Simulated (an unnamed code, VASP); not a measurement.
# Ta6F: VASP beside the unnamed code

INCAR

```
PREC = Accurate
ENCUT = 520
EDIFF = 1E-6
ISMEAR = 0
SIGMA = 0.1
LREAL = False
LASPH = True
NELM = 150
ALGO = Normal
ISIF = 2
LWAVE = False
LCHARG = False
ISPIN = 2
MAGMOM = 0 0 0 0 0 0 1
LORBIT = 11
LMAXMIX = 4
LDIPOL = True
IDIPOL = 3
DIPOL = 0.5 0.5 0.323
GGA = CA
NBANDS = 50
```

Contents of KPOINTS:

```
regular mesh
0
Gamma
  6 6 1
```

The input POSCAR:

```
Ta6F
1.0
    4.6002247516      0.0000000000      0.0000000000
   -2.3001123758      3.9839114980      0.0000000000
    0.0000000000      0.0000000000     21.4017722141
Ta F
6 1
Direct
    0.6666666667      0.3333333333      0.1869004099
    0.3333333333      0.6666666667      0.2307760729
    0.0000000000      0.0000000000      0.2746517360
    0.6666666667      0.3333333333      0.3157775353
    0.3333333333      0.6666666667      0.3543568624
    0.0000000000      0.0000000000      0.3925736677
    0.3333333333     -0.3333333333      0.5061156668
```

Input for the unnamed code:

```yaml
crystal:
  lattice:
    - [4.6002247516, 0.0, 0.0]
    - [-2.3001123758, 3.983911498, 0.0]
    - [0.0, 0.0, 21.4017722141]
  atoms:
    - { symbol: Ta, position: [0.6666666667, 0.3333333333, 0.1869004099] }
    - { symbol: Ta, position: [0.3333333333, 0.6666666667, 0.2307760729] }
    - { symbol: Ta, position: [0.0, 0.0, 0.274651736] }
    - { symbol: Ta, position: [0.6666666667, 0.3333333333, 0.3157775353] }
    - { symbol: Ta, position: [0.3333333333, 0.6666666667, 0.3543568624] }
    - { symbol: Ta, position: [0.0, 0.0, 0.3925736677] }
    - { symbol: F, position: [0.3333333333, -0.3333333333, 0.5061156668], spin: 1.0 }
basis:
  ecutwfc: 420
kpoints:
  mp_grid: { grid: [6, 6, 1] }
hamiltonian:
  xc: lda
  pseudopotentials: { kind: paw, paw: { folder: soft_1 } }
scf:
  occupations: { method: gaussian, width: 0.1 }
output:
  forces: true
  eigenvalues: true
  populations: true
magnetization:
  spin_polarized: true
efield:
  axis: 3
  dipole_correction: true
  ramp_width: 0.04
```

Alike in both runs: task single point; functional LDA; k mesh 6 × 6 × 1; occupations gaussian, width 0.1 eV; collinear spin.

|  | VASP | unnamed code |
| --- | --- | --- |
| version | VASP 6.6.1 | unnamed code |
| potentials or method | VASP PAW LDA potentials, release 64 (Ta_pv, F), cutoff 520 eV | scalar-relativistic, plane waves, PAW |
| valence electrons in the cell | 73 | 85 |

```csv
,VASP,unnamed code,unnamed code less VASP
gap on the k mesh at the Fermi level (eV),none,none,-
rms of the force components (eV/Å),1.041,1.030,-0.0116
net moment per atom (μB),0.00,0.00,0.000
```

LDA's correlation is that of Perdew and Zunger in VASP and of Perdew and Wang (1992) in the unnamed code. Atom by atom the forces differ by 0.026 eV/Å (rms over components). A gap of «none» marks a metal or a gap that the smearing closes. VASP's potentials hold 73 valence electrons a cell and the unnamed code's 85, so a difference there can come from the potentials and not from the codes. The unnamed code's warnings: seeded moment not kept.

Neither program's run includes spin-orbit coupling.

Run times:

|  | VASP | unnamed code |
| --- | --- | --- |
| wall time | not given | 48 s |
| run on | 1 core | 2 threads |
| processor | AMD EPYC 7R13 (Zen 3) | Arm Neoverse N1 |
| launch command | `mpirun -np 1 vasp_std > vasp.out` | `dft run input.yaml --threads 2 --pin off --max-ram 6144MiB --backend cpu --events-out ev --progress --plain --runs-dir out` |

Each time is that of a single run on a shared host, so it is rough. A time includes anything else that the run computed. The unnamed code was a development build. These times show the scale of the cost.
